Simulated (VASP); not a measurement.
# GaP (sol) (Imm2) in VASP: a series of runs

GaP (sol) is run at these levels: PBEsol; tasks: relaxation of the atoms.

Program: VASP 6.6.1. These are calculated values, not measurements. Logs are shortened: lines on timing, memory, paths and dates and some standing lists are left out, and cuts for length are marked.

## Step 1: The cell of the first run

Symmetry: Imm2, No. 44, orthorhombic system. The conventional cell has a = 3.807 Å, b = 3.847 Å, c = 5.462 Å, α = 90.00°, β = 90.00°, γ = 90.00°. Ga (site symmetry mm2) has 4 P at 2.35 Å within 3.1 Å. P (site symmetry mm2) has 4 Ga at 2.35 Å within 3.1 Å.

## Step 2: Relaxation of the atoms, PBEsol (strained cell)

INCAR reads:

```
SYSTEM = GaP
  ALGO = Normal
  EDIFF = 1E-7
  EDIFFG = -0.002
  ENCUT = 450
  GGA = PS
  GGA_COMPAT = .FALSE.
  IBRION = 2
  ISIF = 2
  ISMEAR = 0
  LASPH = .TRUE.
  LCHARG = .FALSE.
  LREAL = .FALSE.
  LWAVE = .FALSE.
  NELM = 120
  NELMIN = 4
  NSW = 60
  PREC = Accurate
  SIGMA = 0.02
```

KPOINTS reads:

```
k-points
0
G
  8 8 8
  0 0 0
```

POSCAR reads:

```
GaP
1.0
   -0.0138904131      2.7061331859      2.7312279073
    2.7061331859     -0.0138904131      2.7312279073
    2.6922427728      2.6922427728      0.0000000000
Ga P
1 1
Direct
   -0.0007734217     -0.0007734217      0.0007734217
    0.2507734217      0.2507734217      0.2492265783
```

Potentials or basis: VASP PAW PBE potentials, release 64 (Ga_d, P).

Started as:

```console
$ cat potpaw_PBE.64/Ga_d/POTCAR potpaw_PBE.64/P/POTCAR > POTCAR
$ mpirun -np 1 vasp_std > vasp.out
```

OUTCAR:

```text
SYSTEM = GaP
   EDIFF = 1E-7
   EDIFFG = -0.002
   ENCUT = 450
   GGA = PS
   IBRION = 2
   ISIF = 2
   ISMEAR = 0
   LASPH = .TRUE.
   LREAL = .FALSE.
   NELM = 120
   NELMIN = 4
   NSW = 60
   PREC = Accurate

 ion  position               nearest neighbor table
   1  0.999  0.999  0.001-   2 2.35   2 2.35   2 2.35   2 2.35
   2  0.251  0.251  0.249-   1 2.35   1 2.35   1 2.35   1 2.35

  LATTYP: Found a body centered orthorhombic cell.
 ALAT       =     3.8074062425
 B/A-ratio  =     1.0103188414
 C/A-ratio  =     1.4346921412

  Lattice vectors:

 A1 = (   0.0138904131,  -2.7061331859,  -2.7312279073)
 A2 = (  -0.0138904131,   2.7061331859,  -2.7312279073)
 A3 = (   2.7061331859,  -0.0138904131,   2.7312279073)

Analysis of symmetry for initial positions (statically):
=====================================================================
 Subroutine PRICEL returns:
 Original cell was already a primitive cell.

 Routine SETGRP: Setting up the symmetry group for a
 body centered orthorhombic supercell.

 Subroutine GETGRP returns: Found  4 space group operations
 (whereof  4 operations were pure point group operations)
 out of a pool of  8 trial point group operations.

The static configuration has the point symmetry C_2v.

Analysis of symmetry for dynamics (positions and initial velocities):
=====================================================================
 Subroutine PRICEL returns:
 Original cell was already a primitive cell.

 Routine SETGRP: Setting up the symmetry group for a
 body centered orthorhombic supercell.

 Subroutine GETGRP returns: Found  4 space group operations
 (whereof  4 operations were pure point group operations)
 out of a pool of  8 trial point group operations.

The dynamic configuration has the point symmetry C_2v.

 Subroutine INISYM returns: Found  4 space group operations
 (whereof  4 operations are pure point group operations),
 and found     1 'primitive' translations

----------------------------------------------------------------------------------------

                                     Primitive cell

  volume of cell :      40.0014

  direct lattice vectors                    reciprocal lattice vectors
    -0.013890413  2.706133186  2.731227907    -0.183821935  0.183821935  0.183067842
     2.706133186 -0.013890413  2.731227907     0.183821935 -0.183821935  0.183067842
     2.692242773  2.692242773  0.000000000     0.185718764  0.185718764 -0.183067842

  length of vectors
     3.844860940  3.844860940  3.807406242     0.317954151  0.317954151  0.320151142

  position of ions in fractional coordinates (direct lattice)
     0.999226578  0.999226578  0.000773422
     0.250773422  0.250773422  0.249226578

  ion indices of the primitive-cell ions
   primitive index   ion index
                 1           1
                 2           2

----------------------------------------------------------------------------------------

 KPOINTS: k-points

Automatic generation of k-mesh.
 Grid dimensions read from file:
 generate k-points for:    8    8    8

 Generating k-lattice:

  Cartesian coordinates                     Fractional coordinates (reciprocal lattice)
    -0.022977742  0.022977742  0.022883480     0.125000000  0.000000000  0.000000000
     0.022977742 -0.022977742  0.022883480     0.000000000  0.125000000  0.000000000
     0.023214845  0.023214845 -0.022883480    -0.000000000 -0.000000000  0.125000000

  Length of vectors
     0.039744269  0.039744269  0.040018893

  Shift w.r.t. Gamma in fractional coordinates (k-lattice)
     0.000000000  0.000000000  0.000000000

[... 54 lines left out ...]
   IBRION =      2    ionic relax: 0-MD 1-quasi-New 2-CG
   NFREE  =      1    steps in history (QN), initial steepest desc. (CG)
   ISIF   =      2    stress and relaxation
   ISYM   =      2    0-nonsym 1-usesym 2-fastsym
   POTIM  = 0.5000    time-step for ionic-motion
   TEBEG  =    0.0;   TEEND  =   0.0 temperature during run
   PSTRESS=    0.0 pullay stress
   NELECT =      18.0000    total number of electrons
   NUPDOWN=      -1.0000    fix difference up-down
   EMIN   =  10.00;   EMAX   =-10.00  energy-range for DOS
   EFERMI =   0.00;   METHOD = LEGACY
   ISMEAR =     0;   SIGMA  =   0.02  broadening in eV -4-tet -1-fermi 0-gaus
   EFERMI_NEDOS =   21; number of points for ismear=-14 and -15
   IALGO  =     38    algorithm
   IMIX   =      4    mixing-type and parameters
     AMIX     =   0.40;   BMIX     =  1.00
     AMIX_MAG =   1.60;   BMIX_MAG =  1.00
  volume/ion in A,a.u.               =      20.00       134.97
  Fermi-wavevector in a.u.,A,eV,Ry     =   1.254510  2.370680 21.412779  1.573795
  Thomas-Fermi vector in A             =   2.388311
   LORBIT       =      0    0 simple, 1 ext, 2 COOP (PROOUT), +10 PAW based schemes
   GGA     = PS    functional components
   LHFCALC =     F    Hartree Fock is set to
   AEXX    =    0.0000 exact exchange contribution
   IVDW    =     0    specifies the selected vdW correction
   LEPSILON=     F    determine dielectric tensor
   LRPA    =     F    only Hartree local field effects (RPA)
 conjugate gradient relaxation of ions
 non-spin polarized calculation
 Gauss-broadening in eV      SIGMA  =   0.02
  energy-cutoff  :      450.00
  volume of cell :       40.00
 maximum number of plane-waves:       889
   NGX = 13   NGY = 13   NGZ = 13

--------------------------------------- Ionic step        1  -------------------------------------------

 number of electron      18.0000010 magnetization

 Free energy of the ion-electron system (eV)
  ---------------------------------------------------
  ext. energy  EPLUGINS =         0.00000000
  ---------------------------------------------------
  free energy    TOTEN  =        -9.91883979 eV

  energy without entropy =       -9.91883979  energy(sigma->0) =       -9.91883979

------------------------ aborting loop because EDIFF is reached ----------------------------------------

  FORCE on cell =-STRESS in cart. coord.  units (eV):
  Direction    XX          YY          ZZ          XY          YZ          ZX
  --------------------------------------------------------------------------------------
  -------------------------------------------------------------------------------------
  Total        0.1365989      0.1365989     -0.0409583      0.1721736      0.0000000      0.0000000
  in kB        5.4712036      5.4712036     -1.6405059      6.8960795      0.0000000      0.0000000
  external PRESSURE =       3.1006337 kB  Pullay stress =       0.0000000 kB

 VOLUME and BASIS-vectors are now :
 -----------------------------------------------------------------------------
  energy-cutoff  :      450.00
  volume of cell :       40.00
      direct lattice vectors                 reciprocal lattice vectors
    -0.013890413  2.706133186  2.731227907    -0.183821935  0.183821935  0.183067842
     2.706133186 -0.013890413  2.731227907     0.183821935 -0.183821935  0.183067842
     2.692242773  2.692242773  0.000000000     0.185718764  0.185718764 -0.183067842

 POSITION                                       TOTAL-FORCE (eV/Angst)
 -----------------------------------------------------------------------------------
      2.69224      2.69224      5.45823         0.000000      0.000000      0.005546
      1.34612      1.34612      1.36984        -0.000000     -0.000000     -0.005546
 -----------------------------------------------------------------------------------
    total drift:                               -0.000000     -0.000000      0.000225

  FREE ENERGIE OF THE ION-ELECTRON SYSTEM (eV)
  ---------------------------------------------------
  free  energy   TOTEN  =        -9.9188397913 eV

  energy  without entropy=       -9.9188397913  energy(sigma->0) =       -9.91883979

--------------------------------------- Ionic step        2  -------------------------------------------

 number of electron      18.0000010 magnetization

 Free energy of the ion-electron system (eV)
  ---------------------------------------------------
  ext. energy  EPLUGINS =         0.00000000
  ---------------------------------------------------
  free energy    TOTEN  =        -9.91884132 eV

  energy without entropy =       -9.91884132  energy(sigma->0) =       -9.91884132

 E-fermi :   4.8307     XC(G=0): -10.0753

 val. band max:        4.7516414770   @ k =   0.0000   0.0000   0.0000
 cond. band min:       6.1616057852   @ k =   0.5000   0.0000   0.5000
 fundamental gap:      1.4099643083
 Fermi energy:         4.8306678842

 k-point     1 :       0.0000    0.0000    0.0000
  band No.  band energies     occupation
      1      -9.8733      2.00000
      2      -9.8707      2.00000
      3      -9.8704      2.00000
      4      -9.7676      2.00000
      5      -9.7666      2.00000
      6      -7.9235      2.00000
      7       4.6546      2.00000
      8       4.6673      2.00000
      9       4.7516      2.00000
     10       6.5343      0.00000
     11       8.4477      0.00000
     12       8.5333      0.00000
     13       8.5708      0.00000
[... 354 lines left out ...]
  band No.  band energies     occupation
      1      -9.9195      2.00000
      2      -9.8537      2.00000
      3      -9.8510      2.00000
      4      -9.7753      2.00000
      5      -9.7603      2.00000
      6      -7.1887      2.00000
      7       1.3518      2.00000
      8       3.4937      2.00000
      9       3.5866      2.00000
     10       7.5859      0.00000
     11       8.6201      0.00000
     12      10.2285      0.00000
     13      10.3350      0.00000

 [... further k-points ...]
[... 5 lines left out ...]
  --------------------------------------------------------------------------------------
  -------------------------------------------------------------------------------------
  Total        0.1366167      0.1366167     -0.0408776      0.1762716      0.0000000      0.0000000
  in kB        5.4719162      5.4719162     -1.6372736      7.0602175      0.0000000      0.0000000
  external PRESSURE =       3.1021863 kB  Pullay stress =       0.0000000 kB

 VOLUME and BASIS-vectors are now :
 -----------------------------------------------------------------------------
  energy-cutoff  :      450.00
  volume of cell :       40.00
      direct lattice vectors                 reciprocal lattice vectors
    -0.013890413  2.706133186  2.731227907    -0.183821935  0.183821935  0.183067842
     2.706133186 -0.013890413  2.731227907     0.183821935 -0.183821935  0.183067842
     2.692242773  2.692242773  0.000000000     0.185718764  0.185718764 -0.183067842

 POSITION                                       TOTAL-FORCE (eV/Angst)
 -----------------------------------------------------------------------------------
      2.69224      2.69224      5.45850         0.000000      0.000000      0.000148
      1.34612      1.34612      1.36957        -0.000000     -0.000000     -0.000148
 -----------------------------------------------------------------------------------
    total drift:                                0.000000      0.000000      0.000144

  FREE ENERGIE OF THE ION-ELECTRON SYSTEM (eV)
  ---------------------------------------------------
  free  energy   TOTEN  =        -9.9188413179 eV

  energy  without entropy=       -9.9188413179  energy(sigma->0) =       -9.91884132

 reached required accuracy - stopping structural energy minimisation
```

It took 55 s on 1 thread of AMD EPYC 7R13 (Zen 3), shared host; peak memory 0.15 GiB.

Results:

| Property | Result |
| --- | --- |
| Free energy | -9.9188 eV |
| Energy gained by relaxing | 0.0 meV/atom |
| Ionic steps | 2 |
| Pressure after relaxing | 0.3 GPa |
| Band gap on the k mesh | 1.41 eV, indirect (least direct gap 1.78 eV) |

Final structure:
```xyz
2
Lattice="-0.0139 2.7061 2.7312 2.7061 -0.0139 2.7312 2.6922 2.6922 0.0000" Properties=species:S:1:pos:R:3 pbc="T T T"
Ga    2.6922    2.6922    5.4585
P     1.3461    1.3461    1.3696
```

Levels at points of the mesh, in eV from the valence-band top:
| k point | band 7 | band 8 | band 9 | band 10 | band 11 | band 12 |
| --- | --- | --- | --- | --- | --- | --- |
| (0.00, 0.00, 0.00) | -0.10 | -0.08 | 0.00 | 1.78 | 3.70 | 3.78 |
| (0.50, 0.00, 0.00) | -6.84 | -1.24 | -1.12 | 1.61 | 4.57 | 4.67 |
| (0.50, 0.50, 0.00) | -6.97 | -2.84 | -2.71 | 1.45 | 1.73 | 10.56 |
| (0.00, 0.00, 0.50) | -6.81 | -1.25 | -1.21 | 1.51 | 4.54 | 4.58 |
| (0.50, 0.00, 0.50) | -6.90 | -2.84 | -2.83 | 1.41 | 1.61 | 10.55 |

Caveat: the cell differs from its parent crystal (strained cell); the PAW data sets were made with another functional, which shifts forces and pressure a little. A k mesh can miss the band edges.

[end of part 1 of 2]
